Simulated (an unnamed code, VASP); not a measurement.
# Mg2Ti2O3: VASP beside the unnamed code

```
Mg Ti O
1.0
     5.33163    0.00000    0.00000
    -2.66582    4.61733    0.00000
     0.00000    0.00000    8.39198
Mg Ti O
2 2 3
Direct
  0.00000 0.00000 0.00000
  0.33333 0.66667 0.00000
  0.00000 0.00000 0.36255
  0.00000 0.00000 0.63745
  0.15564 0.84436 0.50000
  0.15564 0.31127 0.50000
  0.68873 0.84436 0.50000
```

Alike in both runs: functional PBE; k mesh 5 × 5 × 2; occupations gaussian, width 0.2 eV; collinear spin.

The unnamed code relaxed the structure, and its values are those at the end. VASP's run is a single point on that final structure, the one shown.

|  | VASP | unnamed code |
| --- | --- | --- |
| version | VASP 6.6.1 | unnamed code |
| potentials or method | VASP PAW PBE potentials, release 64 (Mg, Ti_sv, O) | scalar-relativistic, plane waves, PAW |
| plane-wave cutoff (eV) | 600 | 420 |
| valence electrons in the cell | 46 | 62 |

|  | VASP | unnamed code | unnamed code less VASP |
| --- | --- | --- | --- |
| gap on the k mesh at the Fermi level (eV) | none | none | - |
| pressure (GPa) | 0.3 | 0.1 | -0.22 |
| rms of the force components (eV/Å) | 0.101 | 0.006 | -0.0950 |
| net moment per atom (μB) | 0.00 | 0.00 | 0.000 |

A gap of «none» marks a metal or a gap that the smearing closes. With one functional, cell and mesh, what is left measures potentials, basis and numerics. VASP's potentials hold 46 valence electrons a cell and the unnamed code's 62, so a difference there can come from the potentials and not from the codes. The unnamed code's warnings: seeded moment not kept.

The k mesh is coarse, so the values compare programs but aren't converged.

How long it took:

|  | VASP | unnamed code |
| --- | --- | --- |
| wall time | not given | 107 s |
| run on | 1 core | 1 thread |
| processor | virtual AMD Turin | Intel Xeon 6975P-C (Granite Rapids) |
| launch command | `mpirun -np 1 vasp_std > vasp.out` | `dft run input.yaml --threads 1 --pin off --max-ram 2560MiB --backend cpu --events-out ev --progress --plain --runs-dir out` |

Each run was timed once on a host shared with other jobs, which can slow it. The unnamed code's time covers its whole relaxation, of 14 steps. The unnamed code was a development build.
